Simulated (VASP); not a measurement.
# ZnO (P6_3mc) in VASP: a series of runs, part 2 of 2

VASP 6.6.1. Earlier steps stand in the parts before.

## (3) Molecular dynamics, PBE (dynamics (nve) at 1200 K, volume x 1.04, from the last frame before)

INCAR reads:

```
PREC = Accurate
ENCUT = 520
EDIFF = 1E-5
ISMEAR = -1
SIGMA = 0.1034
LREAL = Auto
LASPH = True
NELM = 100
ALGO = Normal
ISIF = 2
LWAVE = False
LCHARG = True
GGA = PE
IBRION = 0
NSW = 28
POTIM = 4.0
TEBEG = 1200.0
TEEND = 1200.0
ISYM = 0
NELMIN = 4
RANDOM_SEED = 82689 0 0
MDALGO = 1
ANDERSEN_PROB = 0.0
```

KPOINTS reads:

```
Automatic mesh
0
Gamma
  2 2 2
  0.5 0.5 0.5
```

POSCAR reads:

```
ZnO
1.0
    1.6460794369     -2.8510932181      5.2722789056
    1.6460794369     -2.8510932181     -5.2722789056
    3.2921588739      5.7021864361      0.0000000000
Zn O
8 8
Direct
    0.3333333333      0.3333333333      0.1666666667
    0.8333333333      0.8333333333      0.1666666667
    0.3333333333      0.3333333333      0.6666666667
    0.8333333333      0.8333333333      0.6666666667
    0.9166666667      0.4166666667      0.3333333333
    0.4166666667      0.9166666667      0.3333333333
    0.9166666667      0.4166666667      0.8333333333
    0.4166666667      0.9166666667      0.8333333333
    0.5243833333      0.1422833333      0.1666666667
    0.0243833333      0.6422833333      0.1666666667
    0.5243833333      0.1422833333      0.6666666667
    0.0243833333      0.6422833333      0.6666666667
    0.1077166667      0.2256166667      0.3333333333
    0.6077166667      0.7256166667      0.3333333333
    0.1077166667      0.2256166667      0.8333333333
    0.6077166667      0.7256166667      0.8333333333
```

Potentials or basis: VASP PAW PBE potentials, release 64 (Zn, O).

Launch:

```
$ cat potpaw_PBE.64/Zn/POTCAR potpaw_PBE.64/O/POTCAR > POTCAR
$ mpirun -np 1 vasp_std > vasp.out
```

OUTCAR:

```text
PREC = Accurate
   ENCUT = 520
   EDIFF = 1E-5
   ISMEAR = -1
   LREAL = Auto
   LASPH = True
   NELM = 100
   ISIF = 2
   GGA = PE
   IBRION = 0
   NSW = 28
   POTIM = 4.0
   TEBEG = 1200.0
   ISYM = 0
   NELMIN = 4

 ion  position               nearest neighbor table
   1  0.333  0.333  0.167-  13 2.00  15 2.00  14 2.00   9 2.01
   2  0.833  0.833  0.167-  14 2.00  16 2.00  13 2.00  10 2.01
   3  0.333  0.333  0.667-  15 2.00  13 2.00  16 2.00  11 2.01
   4  0.833  0.833  0.667-  16 2.00  14 2.00  15 2.00  12 2.01
   5  0.917  0.417  0.333-  10 2.00  12 2.00   9 2.00  13 2.01
   6  0.417  0.917  0.333-   9 2.00  11 2.00  10 2.00  14 2.01
[... 8 lines left out ...]
  15  0.108  0.226  0.833-   3 2.00   1 2.00   4 2.00   7 2.01
  16  0.608  0.726  0.833-   4 2.00   2 2.00   3 2.00   8 2.01

IMPORTANT INFORMATION: All symmetrisations will be switched off!
NOSYMM: (Re-)initialisation of all symmetry stuff for point group C_1.

----------------------------------------------------------------------------------------

                                     Primitive cell

  volume of cell :     197.9478

  direct lattice vectors                    reciprocal lattice vectors
     1.646079437 -2.851093218  5.272278906     0.151876024 -0.087685663  0.094835651
     1.646079437 -2.851093218 -5.272278906     0.151876024 -0.087685663 -0.094835651
     3.292158874  5.702186436  0.000000000     0.151876024  0.087685663  0.000000000

  length of vectors
     6.215724810  6.215724810  6.584317748     0.199371269  0.199371269  0.175371327

  position of ions in fractional coordinates (direct lattice)
     0.333333333  0.333333333  0.166666667
     0.833333333  0.833333333  0.166666667
     0.333333333  0.333333333  0.666666667
     0.833333333  0.833333333  0.666666667
     0.916666667  0.416666667  0.333333333
     0.416666667  0.916666667  0.333333333
[... 8 lines left out ...]
     0.107716667  0.225616667  0.833333333
     0.607716667  0.725616667  0.833333333

[... 117 lines left out ...]

  energy without entropy =      -71.49599279  energy(sigma->0) =      -71.49599753

------------------------ aborting loop because EDIFF is reached ----------------------------------------

  FORCE on cell =-STRESS in cart. coord.  units (eV):
  Direction    XX          YY          ZZ          XY          YZ          ZX
  --------------------------------------------------------------------------------------
  -------------------------------------------------------------------------------------
  Total        0.1624018      0.3242803      0.8091879     -0.1758533      0.0000015     -0.0000027
  in kB        1.3144706      2.6247053      6.5495185     -1.4233464      0.0000119     -0.0000219
  external PRESSURE =       3.4962315 kB  Pullay stress =       0.0000000 kB
[... 157 lines left out ...]
  ENERGY OF THE ELECTRON-ION-THERMOSTAT SYSTEM (eV)
  ---------------------------------------------------
% ion-electron   TOTEN  =       -71.104896  see above
  kinetic energy EKIN   =         1.945911
  kin. lattice  EKIN_LAT=         0.000000  (temperature 1003.61 K)
  nose potential ES     =         0.000000
  nose kinetic   EPS    =         0.000000
  ---------------------------------------------------
  total energy   ETOTAL =       -69.158985 eV

[... ionic steps 4 to 25 ...]

--------------------------------------- Ionic step       26  -------------------------------------------

 number of electron     143.9999999 magnetization

------------------------ aborting loop because EDIFF is reached ----------------------------------------
[... 115 lines left out ...]
--------------------------------------- Ionic step       28  -------------------------------------------

 number of electron     144.0000006 magnetization

 Free energy of the ion-electron system (eV)
  ---------------------------------------------------
  ext. energy  EPLUGINS =         0.00000000
  ---------------------------------------------------
  free energy    TOTEN  =       -70.09275128 eV

  energy without entropy =      -70.09274042  energy(sigma->0) =      -70.09274585

 E-fermi :   1.9290     XC(G=0): -10.7351

 val. band max:        0.5733223206   @ k =  -0.2500   0.2500   0.2500
 cond. band min:       3.2148766462   @ k =  -0.2500   0.2500  -0.2500
 fundamental gap:      2.6415543256
 Fermi energy:         1.9289624079

 k-point     1 :       0.2500    0.2500    0.2500
  band No.  band energies     occupation
      1     -16.6441      2.00000
      2     -16.5699      2.00000
      3     -16.4675      2.00000
      4     -16.3523      2.00000
      5     -16.1812      2.00000
      6     -16.1127      2.00000
[... 337 lines left out ...]
     83       8.7495      0.00000
     84       9.5396      0.00000
 [bands above 84 left out]

------------------------ aborting loop because EDIFF is reached ----------------------------------------

  FORCE on cell =-STRESS in cart. coord.  units (eV):
  Direction    XX          YY          ZZ          XY          YZ          ZX
  --------------------------------------------------------------------------------------
  -------------------------------------------------------------------------------------
  Total        2.7163774      0.4463380     -1.3895473      2.7742341      0.0414132      0.8565521
  in kB       21.9861974      3.6126333    -11.2469135     22.4544856      0.3351957      6.9328820
  external PRESSURE =       4.7839724 kB  Pullay stress =       0.0000000 kB
[... 37 lines left out ...]
  ENERGY OF THE ELECTRON-ION-THERMOSTAT SYSTEM (eV)
  ---------------------------------------------------
% ion-electron   TOTEN  =       -70.092751  see above
  kinetic energy EKIN   =         0.936268
  kin. lattice  EKIN_LAT=         0.000000  (temperature  482.88 K)
  nose potential ES     =         0.000000
  nose kinetic   EPS    =         0.000000
  ---------------------------------------------------
  total energy   ETOTAL =       -69.156483 eV
```

OSZICAR:

```text
N       E                     dE             d eps       ncg     rms          rms(c)
[... 243 lines left out ...]
DAV:   1    -0.700610437226E+02   -0.96014E-01   -0.55767E-01  1012   0.773E+00    0.406E-01
DAV:   2    -0.700933823618E+02   -0.32339E-01   -0.33361E-01   700   0.244E+00    0.235E-01
DAV:   3    -0.700929287510E+02    0.45361E-03   -0.21660E-03   802   0.426E-01    0.182E-01
DAV:   4    -0.700927755079E+02    0.15324E-03   -0.10676E-03   986   0.247E-01    0.963E-02
DAV:   5    -0.700927693652E+02    0.61427E-05   -0.20715E-04   858   0.219E-01    0.724E-02
DAV:   6    -0.700927532704E+02    0.16095E-04   -0.87739E-05   816   0.130E-01    0.180E-02
DAV:   7    -0.700927512825E+02    0.19879E-05   -0.60683E-05   768   0.573E-02
     28 T=   483. E= -.69156483E+02 F= -.70092751E+02 E0= -.70092746E+02  EK= 0.93627E+00 SP= 0.00E+00 SK= 0.00E+00
```

CONTCAR:

```text
ZnO
   1.00000000000000
     1.6460794369000000   -2.8510932180999999    5.2722789056000003
     1.6460794369000000   -2.8510932180999999   -5.2722789056000003
     3.2921588739000001    5.7021864360999999    0.0000000000000000
  Zn              O
     8     8
Direct
     0.3420104161838211    0.3235699170965159    0.1796225995369644
     0.7863964372914739    0.8084370915671246    0.1408043500200535
     0.3649722664149131    0.3168046944080263    0.6465434831013193
     0.8270338162656539    0.8671781909129340    0.6856069168417935
     0.8939089765530579    0.4127359692840531    0.3533157623133076
     0.3505372545253740    0.8411296604881739    0.3311426664714182
[... 8 lines left out ...]
     0.1428003287291716    0.2444117082800337    0.8397822083066738
     0.5912794317145439    0.7177678367656839    0.8260804841332174

 -0.36201979E-02  0.24815167E-02 -0.20113189E-02
 -0.77227788E-03  0.28322596E-02  0.27022724E-02
  0.28899643E-02 -0.10444102E-02 -0.18603459E-02
  0.20712574E-03 -0.26992425E-02  0.18976763E-02
 -0.21800805E-02 -0.27044383E-02  0.24049933E-02
  0.41283300E-02 -0.29826260E-02  0.10891039E-02
[... 8 lines left out ...]
  0.27902353E-02 -0.12180009E-02  0.45365295E-02
  0.13051522E-02 -0.30974935E-02  0.44236946E-04

           1
   4.00000000000000
  0.10000000E+01  0.00000000E+00  0.00000000E+00  0.00000000E+00
  0.33817778E+00  0.32126324E+00  0.17829369E+00
  0.78595897E+00  0.80594945E+00  0.14132858E+00
  0.36638854E+00  0.31963239E+00  0.64793283E+00
  0.82882625E+00  0.86753089E+00  0.68478601E+00
  0.89444545E+00  0.41144781E+00  0.35104279E+00
  0.35450451E+00  0.84427063E+00  0.33260451E+00
[... 40 lines left out ...]
  0.00000000E+00  0.00000000E+00  0.00000000E+00
  0.00000000E+00  0.00000000E+00  0.00000000E+00
```

Run time: 20 min. Hardware: 1 thread of AMD EPYC 9R45 (Zen 5), shared host; peak memory 0.4 GiB.

Step by step:
```
step  potential energy change (eV)  largest force (eV/Å)  pressure (GPa)  volume (Å³)  temperature (K)
   1                        0.0000                0.0347            0.35       197.95             1200
   2                        0.1095                0.7461            0.58       197.95             1145
   3                        0.3911                1.3705            1.06       197.95             1004
   4                        0.7292                1.9162            1.51       197.95              834
   5                        0.9914                2.1292            2.01       197.95              701
   6                        1.1022                1.9354            2.16       197.95              643
   7                        1.0841                2.0955            1.76       197.95              650
   8                        1.0187                2.4805            1.23       197.95              681
   9                        0.9782                2.7241            0.68       197.95              701
  10                        0.9970                2.6916            0.24       197.95              692
  11                        1.0811                2.3583           -0.17       197.95              648
  12                        1.2258                1.8924           -0.46       197.95              574
  13                        1.4111                1.6648           -0.57       197.95              480
  14                        1.5967                1.9284           -0.73       197.95              386
  15                        1.7397                1.8221           -0.70       197.95              313
  16                        1.8152                1.8573           -0.66       197.95              274
  17                        1.8202                2.0111           -0.73       197.95              271
  18                        1.7685                1.8660           -0.81       197.95              296
  19                        1.6914                1.5515           -0.78       197.95              335
  20                        1.6280                1.4507           -0.68       197.95              366
  21                        1.6086                1.4957           -0.41       197.95              376
  22                        1.6426                1.4738            0.07       197.95              359
  23                        1.7074                2.0358            0.60       197.95              327
  24                        1.7518                2.3421            1.06       197.95              305
  25                        1.7330                2.1526            1.30       197.95              315
  26                        1.6500                2.2013            1.22       197.95              357
  27                        1.5310                2.4027            0.90       197.95              418
  28                        1.4033                2.4227            0.48       197.95              483
```

Caveat: the k points lie up to 0.63 Å⁻¹ apart; the cell differs from its parent crystal (dynamics (nve) at 1200 K, volume x 1.04, from the last frame before).

## (4) Single point, PBE

INCAR reads:

```
ALGO = Normal
EDIFF = 1E-6
ENCUT = 910
GGA = PE
GGA_COMPAT = F
ISIF = 2
ISMEAR = 0
ISYM = 0
LASPH = T
LCHARG = F
LREAL = Auto
LWAVE = F
NBANDS = 86
NELM = 120
PREC = Accurate
SIGMA = 0.1
```

KPOINTS is that of step 3.

Edit POSCAR of step 3 so:

```diff
@@ -2,5 +2,5 @@
 1.0
-    1.6460794369     -2.8510932181      5.2722789056
-    1.6460794369     -2.8510932181     -5.2722789056
-    3.2921588739      5.7021864361      0.0000000000
+    1.6246993619     -2.8140618419      5.2038000000
+    1.6246993619     -2.8140618419     -5.2038000000
+    3.2493987239      5.6281236838      0.0000000000
 Zn O
```

Potentials or basis: VASP PAW PBE potentials, release 64 (Zn, O_h).

Launch:

```
$ cat potpaw_PBE.64/Zn/POTCAR potpaw_PBE.64/O_h/POTCAR > POTCAR
$ mpirun -np 1 vasp_std > vasp.out
```

Wall time 4.2 min (1 thread of Intel Xeon 6975P-C (Granite Rapids), shared host); peak memory 0.54 GiB.

Results (log left out):

```yaml
Free_energy: -71.3978 eV
Pressure: 5.7 GPa
Largest_force: 0.035 eV/Å
Band_gap_on_the_k_mesh: 2.75 eV
```

Forces on the atoms (eV/Å):
```
Zn  -0.006 -0.006  0.034
Zn  -0.006 -0.006  0.034
Zn  -0.006 -0.006  0.034
Zn  -0.006 -0.006  0.034
Zn   0.006  0.006  0.034
Zn   0.006  0.006  0.034
Zn   0.006  0.006  0.034
Zn   0.006  0.006  0.034
O    0.006  0.002 -0.034
O    0.006  0.002 -0.034
O    0.006  0.002 -0.034
O    0.006  0.002 -0.034
O   -0.006 -0.002 -0.034
O   -0.006 -0.002 -0.034
O   -0.006 -0.002 -0.034
O   -0.006 -0.002 -0.034
```

Stress tensor (GPa, compression positive):
```
 5.52 -0.15  0.00
-0.15  5.72  0.00
 0.00  0.00  5.93
```

Levels at points of the mesh, in eV from the valence-band top:
```
           k point  band 70  band 71  band 72  band 73  band 74  band 75
(0.25, 0.25, 0.25)    -0.57    -0.53    -0.53     4.60     4.60     4.82
```

Caveat: the k points lie up to 0.63 Å⁻¹ apart; the cutoff is under 1.25 times the usual one of these potentials, so pressure, stress and relaxed cells hold a basis-set (Pulay) error.

## (5) Summary

```csv
task,potentials or basis,cell,cutoff (eV),smearing,second run,gap on the mesh (eV),pressure (GPa),largest force (eV/Å)
single point,"VASP PAW PBE potentials, release 64 (Zn, O)","a = 6.135, b = 6.135, c = 6.499 Å, angles 105.4, 105.4, 116.0°, 16 atoms",520,gaussian 0.1 eV,-,2.75,6.0,0.03
molecular dynamics,"VASP PAW PBE potentials, release 64 (Zn, O)","a = 6.216, b = 6.216, c = 6.584 Å, angles 105.4, 105.4, 116.0°, 16 atoms",520,fermi-dirac 0.1034 eV,-,-,-,-
single point,"VASP PAW PBE potentials, release 64 (Zn, O_h)","a = 6.135, b = 6.135, c = 6.499 Å, angles 105.4, 105.4, 116.0°, 16 atoms",910,gaussian 0.1 eV,hard_potentials,2.75,5.7,0.03
```

Alike in all rows: level PBE; no spin polarisation; k mesh 2 × 2 × 2, shifted.

Caveats: all runs use coarse meshes; the cutoff is under 1.25 times the usual one of these potentials, so pressure, stress and relaxed cells hold a basis-set (Pulay) error (some runs).

Absolute energies hang on the potentials; compare differences alone.
